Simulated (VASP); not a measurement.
A run of VASP 6.6.1 is set up as follows.

File INCAR:

```
SYSTEM = MgSi64
ALGO = Normal ; EDIFF = 1E-7
ENCUT = 520 ; GGA = PE
ISIF = 2 ; ISMEAR = 0
LASPH = .TRUE. ; LCHARG = .FALSE.
LREAL = Auto ; LUSENCCL = .FALSE.
LWAVE = .FALSE. ; NBANDS = 167
NELM = 100 ; PREC = Accurate
SIGMA = 0.01
```

File KPOINTS:

```
Automatic mesh
0
Gamma
  2 2 2
  0.5 0.5 0.5
```

POSCAR

```
MgSi64
1.0
   10.8620000000      0.0000000000      0.0000000000
    0.0000000000     10.8620000000      0.0000000000
    0.0000000000      0.0000000000     10.8620000000
Mg Si
1 64
Direct
    0.8750000000      0.8750000000      0.8750000000
    0.0078402346      0.0078402346      0.0078402346
   -0.0012010540      0.2520421561      0.2520421561
    0.2520421561     -0.0012010540      0.2520421561
    0.2520421561      0.2520421561     -0.0012010540
    0.1317268544      0.1317268544      0.1317268544
    0.1255071104      0.3750000000      0.3750000000
    0.3750000000      0.1255071104      0.3750000000
    0.3750000000      0.3750000000      0.1255071104
    0.0006391972      0.0006391972      0.4987865262
    0.0006391972      0.2512134738      0.7493608028
    0.2512134738      0.0006391972      0.7493608028
    0.2502530404      0.2502530404      0.4997469596
    0.1252026273      0.1252026273      0.6247973727
    0.1248906186      0.3750000000      0.8750000000
    0.3750000000      0.1248906186      0.8750000000
    0.3750000000      0.3750000000      0.6244928896
    0.0006391972      0.4987865262      0.0006391972
    0.0006391972      0.7493608028      0.2512134738
    0.2502530404      0.4997469596      0.2502530404
    0.2512134738      0.7493608028      0.0006391972
    0.1252026273      0.6247973727      0.1252026273
    0.1248906186      0.8750000000      0.3750000000
    0.3750000000      0.6244928896      0.3750000000
    0.3750000000      0.8750000000      0.1248906186
   -0.0012010540      0.4979578439      0.4979578439
    0.0078402346      0.7421597654      0.7421597654
    0.2520421561      0.4979578439      0.7512010540
    0.2520421561      0.7512010540      0.4979578439
    0.1317268544      0.6182731456      0.6182731456
    0.1287562072      0.8750000000      0.8750000000
    0.3750000000      0.6251093814      0.8750000000
    0.3750000000      0.8750000000      0.6251093814
    0.4987865262      0.0006391972      0.0006391972
    0.4997469596      0.2502530404      0.2502530404
    0.7493608028      0.0006391972      0.2512134738
    0.7493608028      0.2512134738      0.0006391972
    0.6247973727      0.1252026273      0.1252026273
    0.6244928896      0.3750000000      0.3750000000
    0.8750000000      0.1248906186      0.3750000000
    0.8750000000      0.3750000000      0.1248906186
    0.4979578439     -0.0012010540      0.4979578439
    0.4979578439      0.2520421561      0.7512010540
    0.7421597654      0.0078402346      0.7421597654
    0.7512010540      0.2520421561      0.4979578439
    0.6182731456      0.1317268544      0.6182731456
    0.6251093814      0.3750000000      0.8750000000
    0.8750000000      0.1287562072      0.8750000000
    0.8750000000      0.3750000000      0.6251093814
    0.4979578439      0.4979578439     -0.0012010540
    0.4979578439      0.7512010540      0.2520421561
    0.7512010540      0.4979578439      0.2520421561
    0.7421597654      0.7421597654      0.0078402346
    0.6182731456      0.6182731456      0.1317268544
    0.6251093814      0.8750000000      0.3750000000
    0.8750000000      0.6251093814      0.3750000000
    0.8750000000      0.8750000000      0.1287562072
    0.4997469596      0.4997469596      0.4997469596
    0.4987865262      0.7493608028      0.7493608028
    0.7493608028      0.4987865262      0.7493608028
    0.7493608028      0.7493608028      0.4987865262
    0.6247973727      0.6247973727      0.6247973727
    0.6212437928      0.8750000000      0.8750000000
    0.8750000000      0.6212437928      0.8750000000
    0.8750000000      0.8750000000      0.6212437928
```

Potentials or basis: VASP PAW PBE potentials, release 64 (Mg, Si).

Command:

```bash
$ cat potpaw_PBE.64/Mg/POTCAR potpaw_PBE.64/Si/POTCAR > POTCAR
$ mpirun -np 1 vasp_std > vasp.out
```

Q: What does it give for the largest force?

A: 0.007 eV/Å.

Q: What does it give for the pressure?

A: 2.6 GPa.

Forces in eV/Å, atoms in the order of the input:
```
Mg   0.000  0.000  0.000
Si   0.001  0.001  0.001
Si   0.000  0.000  0.000
Si   0.000  0.000  0.000
Si   0.000  0.000  0.000
Si  -0.003 -0.003 -0.003
Si  -0.005  0.000  0.000
Si   0.000 -0.005  0.000
Si   0.000  0.000 -0.005
Si  -0.002 -0.002  0.003
Si  -0.002 -0.003  0.002
Si  -0.003 -0.002  0.002
Si   0.003  0.003 -0.003
Si  -0.004 -0.004  0.004
Si   0.002  0.000  0.000
Si   0.000  0.002  0.000
Si   0.000  0.000  0.005
Si  -0.002  0.003 -0.002
Si  -0.002  0.002 -0.003
Si   0.003 -0.003  0.003
Si  -0.003  0.002 -0.002
Si  -0.004  0.004 -0.004
Si   0.002  0.000  0.000
Si   0.000  0.005  0.000
Si   0.000  0.000  0.002
Si   0.000  0.000  0.000
Si   0.001 -0.001 -0.001
Si   0.000  0.000  0.000
Si   0.000  0.000  0.000
Si  -0.003  0.003  0.003
Si  -0.005  0.000  0.000
Si   0.000 -0.002  0.000
Si   0.000  0.000 -0.002
Si   0.003 -0.002 -0.002
Si  -0.003  0.003  0.003
Si   0.002 -0.002 -0.003
Si   0.002 -0.003 -0.002
Si   0.004 -0.004 -0.004
Si   0.005  0.000  0.000
Si   0.000  0.002  0.000
Si   0.000  0.000  0.002
Si   0.000  0.000  0.000
Si   0.000  0.000  0.000
Si  -0.001  0.001 -0.001
Si   0.000  0.000  0.000
Si   0.003 -0.003  0.003
Si  -0.002  0.000  0.000
Si   0.000 -0.005  0.000
Si   0.000  0.000 -0.002
Si   0.000  0.000  0.000
Si   0.000  0.000  0.000
Si   0.000  0.000  0.000
Si  -0.001 -0.001  0.001
Si   0.003  0.003 -0.003
Si  -0.002  0.000  0.000
Si   0.000 -0.002  0.000
Si   0.000  0.000 -0.005
Si  -0.003 -0.003 -0.003
Si   0.003  0.002  0.002
Si   0.002  0.003  0.002
Si   0.002  0.002  0.003
Si   0.004  0.004  0.004
Si   0.005  0.000  0.000
Si   0.000  0.005  0.000
Si   0.000  0.000  0.005
```

The PBE single point behind this (65 atoms in its input) needed 62 s of wall time on one NVIDIA H100 GPU, with one MPI rank of Intel Xeon Platinum 8481C (Sapphire Rapids). The host and GPU were shared, so the time is rough.
